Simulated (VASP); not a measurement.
Write the native input for VASP 6.6.1 that does the following.

* Task: single point
* Functional: LDA
* Potentials or basis: VASP PAW LDA potentials, release 64 (Zn)
* Cutoff: 520 eV
* k mesh: 22 × 22 × 22
* Occupations: gaussian, width 0.15 eV
* Spin: no spin polarisation
* Dipole correction: no
* Further INCAR settings: ALGO = Fast; EDIFF = 1e-06; NBANDS = 12

The structure of Zn lies in POSCAR:

```
Zn
1.0
   -0.6952276590      1.6365773352      1.6365773352
    1.6365773352     -0.6952276590      1.6365773352
    1.6365773352      1.6365773352     -0.6952276590
Zn
1
Direct
    0.0000000000      0.0000000000      0.0000000000
```

The input as run:

INCAR

```
PREC = Accurate
ENCUT = 520
EDIFF = 1E-6
ISMEAR = 0
SIGMA = 0.15
LREAL = F
LASPH = T
NELM = 100
ALGO = Fast
ISIF = 2
LWAVE = F
LCHARG = F
GGA = CA
NBANDS = 12
```

KPOINTS

```
Automatic mesh
0
Gamma
  22 22 22
```

Potentials or basis: VASP PAW LDA potentials, release 64 (Zn).

Launch:

```console
$ cat potpaw_LDA.64/Zn/POTCAR > POTCAR
$ mpirun -np 1 vasp_std > vasp.out
```

Results of the run:

| Property | Result |
| --- | --- |
| Pressure | 13.7 GPa |
| Band gap on the k mesh | zero (bands 6 and 7 overlap by 7.43 eV) |

Caveat: the cell stands under pressure.

Wall time 53 s on 1 thread of AMD EPYC 9R45 96-Core Processor (Zen 5), on a shared host, peak memory 0.22 GiB.
